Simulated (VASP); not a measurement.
# Ag (Fm-3m) in VASP: further runs

The runs below take Ag through single point, with LDA.

Everything below comes from runs of VASP 6.6.1. Logs are shortened: lines on timing, memory, paths and dates and some standing lists are left out, and cuts for length are marked.

## 1. The cell of the first run

It takes space group Fm-3m (No. 225, cubic). Conventional cell: a = 3.962 Å, b = 3.962 Å, c = 3.962 Å, α = 90.00°, β = 90.00°, γ = 90.00°. Ag (site symmetry m-3m) has 12 Ag at 2.80 Å within 3.7 Å.

## 2. Single point, LDA (15.55 Å³/atom)

The input, INCAR:

```
SYSTEM = Ag
PREC = Accurate
ENCUT = 500
EDIFF = 1E-6
ISMEAR = 0
SIGMA = 0.1
LREAL = .FALSE.
LASPH = .TRUE.
NELM = 120
ALGO = Normal
ISIF = 2
LWAVE = .FALSE.
LCHARG = .TRUE.
LELF = .TRUE.
LVHAR = .TRUE.
NBANDS = 12
GGA_COMPAT = .FALSE.
```

The input, KPOINTS:

```
regular mesh
0
G
  18 18 18
  0 0 0
```

The input, POSCAR:

```
Ag
1.0
    0.0000000000      1.9810297361      1.9810297361
    1.9810297361      0.0000000000      1.9810297361
    1.9810297361      1.9810297361      0.0000000000
Ag
1
Direct
    0.0000000000      0.0000000000      0.0000000000
```

Potentials or basis: VASP PAW LDA potentials, release 64 (Ag).

Launch:

```
> cat potpaw_LDA.64/Ag/POTCAR > POTCAR
> mpirun -np 1 vasp_std > vasp.out
```

OUTCAR:

```text
SYSTEM = Ag
   PREC = Accurate
   ENCUT = 500
   EDIFF = 1E-6
   ISMEAR = 0
   LREAL = .FALSE.
   LASPH = .TRUE.
   NELM = 120
   ISIF = 2

 ion  position               nearest neighbor table
   1  0.000  0.000  0.000-

  LATTYP: Found a face centered cubic cell.
 ALAT       =     3.9620594722

  Lattice vectors:

 A1 = (   0.0000000000,   1.9810297361,   1.9810297361)
 A2 = (   1.9810297361,   0.0000000000,   1.9810297361)
 A3 = (   1.9810297361,   1.9810297361,   0.0000000000)

Analysis of symmetry for initial positions (statically):
=====================================================================
 Subroutine PRICEL returns:
 Original cell was already a primitive cell.

 Routine SETGRP: Setting up the symmetry group for a
 face centered cubic supercell.

 Subroutine GETGRP returns: Found 48 space group operations
 (whereof 48 operations were pure point group operations)
 out of a pool of 48 trial point group operations.

The static configuration has the point symmetry O_h .

Analysis of symmetry for dynamics (positions and initial velocities):
=====================================================================
 Subroutine PRICEL returns:
 Original cell was already a primitive cell.

 Routine SETGRP: Setting up the symmetry group for a
 face centered cubic supercell.

 Subroutine GETGRP returns: Found 48 space group operations
 (whereof 48 operations were pure point group operations)
 out of a pool of 48 trial point group operations.

The dynamic configuration has the point symmetry O_h .

 Subroutine INISYM returns: Found 48 space group operations
 (whereof 48 operations are pure point group operations),
 and found     1 'primitive' translations

----------------------------------------------------------------------------------------

                                     Primitive cell

  volume of cell :      15.5490

  direct lattice vectors                    reciprocal lattice vectors
     0.000000000  1.981029736  1.981029736    -0.252393990  0.252393990  0.252393990
     1.981029736  0.000000000  1.981029736     0.252393990 -0.252393990  0.252393990
     1.981029736  1.981029736  0.000000000     0.252393990  0.252393990 -0.252393990

  length of vectors
     2.801599120  2.801599120  2.801599120     0.437159215  0.437159215  0.437159215

  position of ions in fractional coordinates (direct lattice)
     0.000000000  0.000000000  0.000000000

  ion indices of the primitive-cell ions
   primitive index   ion index
                 1           1

----------------------------------------------------------------------------------------

[... 80 lines left out ...]
   NELECT =      11.0000    total number of electrons
   NUPDOWN=      -1.0000    fix difference up-down
   EMIN   =  10.00;   EMAX   =-10.00  energy-range for DOS
   EFERMI =   0.00;   METHOD = LEGACY
   ISMEAR =     0;   SIGMA  =   0.10  broadening in eV -4-tet -1-fermi 0-gaus
   EFERMI_NEDOS =   21; number of points for ismear=-14 and -15
   IALGO  =     38    algorithm
   IMIX   =      4    mixing-type and parameters
     AMIX     =   0.40;   BMIX     =  1.00
     AMIX_MAG =   1.60;   BMIX_MAG =  1.00
  volume/ion in A,a.u.               =      15.55       104.93
  Fermi-wavevector in a.u.,A,eV,Ry     =   1.458718  2.756578 28.951276  2.127859
  Thomas-Fermi vector in A             =   2.575370
   LORBIT       =      0    0 simple, 1 ext, 2 COOP (PROOUT), +10 PAW based schemes
   GGA     = CA    functional components
   LHFCALC =     F    Hartree Fock is set to
   AEXX    =    0.0000 exact exchange contribution
   IVDW    =     0    specifies the selected vdW correction
   LEPSILON=     F    determine dielectric tensor
   LRPA    =     F    only Hartree local field effects (RPA)
 non-spin polarized calculation
 Gauss-broadening in eV      SIGMA  =   0.10
  energy-cutoff  :      500.00
  volume of cell :       15.55
 maximum number of plane-waves:       411
   NGX = 11   NGY = 11   NGZ = 11

 number of electron      10.9999993 magnetization

 Free energy of the ion-electron system (eV)
  ---------------------------------------------------
  ext. energy  EPLUGINS =         0.00000000
  ---------------------------------------------------
  free energy    TOTEN  =        -3.77758018 eV

  energy without entropy =       -3.77660369  energy(sigma->0) =       -3.77709193

 E-fermi :   9.5080     XC(G=0): -13.1333

 val. band max:        9.4841565005   @ k =   0.5000   0.2778   0.1111
 cond. band min:       9.6271411911   @ k =   0.5000   0.1111   0.0000
 fundamental gap:      0.1429846906
 Fermi energy:         9.5079568100

 k-point     1 :       0.0000    0.0000    0.0000
  band No.  band energies     occupation
      1       0.9808      2.00000
      2       4.3833      2.00000
      3       4.3833      2.00000
      4       4.3833      2.00000
      5       5.6234      2.00000
      6       5.6234      2.00000
      7      25.6935      0.00000
      8      29.7528      0.00000
      9      29.7528      0.00000
     10      29.7528      0.00000
     11      35.0144      0.00000
     12      36.6758      0.00000
[... 331 lines left out ...]
 k-point    24 :      -0.2222    0.0556    0.0000
  band No.  band energies     occupation
      1       2.5169      2.00000
      2       4.3451      2.00000
      3       4.6719      2.00000
      4       4.6754      2.00000
      5       5.5564      2.00000
      6       5.9819      2.00000
      7      21.7826      0.00000
      8      26.2275      0.00000
      9      29.0572      0.00000
     10      31.8950      0.00000
     11      32.1111      0.00000
     12      33.3254      0.00000

 [... further k-points ...]

------------------------ aborting loop because EDIFF is reached ----------------------------------------

  FORCE on cell =-STRESS in cart. coord.  units (eV):
  Direction    XX          YY          ZZ          XY          YZ          ZX
  --------------------------------------------------------------------------------------
  -------------------------------------------------------------------------------------
  Total        0.4602073      0.4602073      0.4602073     -0.0000000     -0.0000000     -0.0000000
  in kB       47.4199507     47.4199507     47.4199507     -0.0000000     -0.0000000     -0.0000000
  external PRESSURE =      47.4199507 kB  Pullay stress =       0.0000000 kB

 VOLUME and BASIS-vectors are now :
 -----------------------------------------------------------------------------
  energy-cutoff  :      500.00
  volume of cell :       15.55
      direct lattice vectors                 reciprocal lattice vectors
     0.000000000  1.981029736  1.981029736    -0.252393990  0.252393990  0.252393990
     1.981029736  0.000000000  1.981029736     0.252393990 -0.252393990  0.252393990
     1.981029736  1.981029736  0.000000000     0.252393990  0.252393990 -0.252393990

 POSITION                                       TOTAL-FORCE (eV/Angst)
 -----------------------------------------------------------------------------------
      0.00000      0.00000      0.00000         0.000000      0.000000      0.000000
 -----------------------------------------------------------------------------------
    total drift:                                0.000000      0.000000      0.000000

  FREE ENERGIE OF THE ION-ELECTRON SYSTEM (eV)
  ---------------------------------------------------
  free  energy   TOTEN  =        -3.7775801761 eV

  energy  without entropy=       -3.7766036867  energy(sigma->0) =       -3.77709193
```

stdout:

```text
POSCAR found type information on POSCAR Ag
 POSCAR found :  1 types and       1 ions
 scaLAPACK will be used
 LDA part: xc-table for (Slater(with rela. corr.)+CA(PZ))
 , standard interpolation
 POSCAR, INCAR and KPOINTS ok, starting setup
 FFT: planning ... GRIDC
 FFT: planning ... GRID_SOFT
 FFT: planning ... GRID
 WAVECAR not read
 entering main loop
```

It took 16 s on 1 thread of Intel Xeon (Emerald Rapids), shared host; peak memory 0.14 GiB.

What came out:

| Quantity | Value |
| --- | --- |
| Free energy | -3.7776 eV |
| Pressure | 4.7 GPa |
| Band gap on the k mesh | zero (an odd number of electrons rules out a gap without spin polarisation) |

Caveat: the cell stands under pressure.

## 3. Single point, LDA (16.99 Å³/atom)

This run uses another cell than the first one, of 16.99 Å³/atom.

The input, INCAR:

```
PREC = Accurate ; ENCUT = 500
EDIFF = 1E-6 ; ISMEAR = 0
SIGMA = 0.1 ; LREAL = F
LASPH = T ; NELM = 120
ALGO = Normal ; ISIF = 2
LWAVE = F ; LCHARG = F
GGA = CA ; NBANDS = 12
GGA_COMPAT = F
```

The input, KPOINTS:

```
Automatic mesh
0
Gamma
  18 18 18
```

The input, POSCAR:

```
Ag
1.0
    0.0000000000      2.0404957984      2.0404957984
    2.0404957984      0.0000000000      2.0404957984
    2.0404957984      2.0404957984      0.0000000000
Ag
1
Direct
    0.0000000000      0.0000000000      0.0000000000
```

Potentials or basis: VASP PAW LDA potentials, release 64 (Ag).

Launch:

```
> cat potpaw_LDA.64/Ag/POTCAR > POTCAR
> mpirun -np 1 vasp_std > vasp.out
```

Wall time 18 s (1 thread of Intel Xeon 8481C, shared host); peak memory 0.16 GiB.

It converged, with:

```yaml
Free_energy: -3.7638 eV
Pressure: -6.8 GPa
Band_gap_on_the_k_mesh: zero (an odd number of electrons rules out a gap without spin polarisation)
```

Levels at points of the mesh, in eV from the Fermi level:
```
           k point  band 2  band 3  band 4  band 5  band 6  band 7  band 8  band 9  band 10  band 11
(0.00, 0.00, 0.00)   -4.74   -4.74   -4.74   -3.68   -3.68   16.07   19.60   19.60    19.60    24.62
(0.50, 0.00, 0.00)   -4.76   -4.76   -2.87   -2.87   -0.40    3.63   15.33   17.80    17.80    22.96
(0.50, 0.50, 0.00)   -6.26   -2.90   -2.66   -2.66    1.58    6.78   10.62   10.62    17.33    17.36
```

Caveat: the cell stands under tension.

The gap in the log of VASP goes by the Fermi energy; the results here count the filled bands.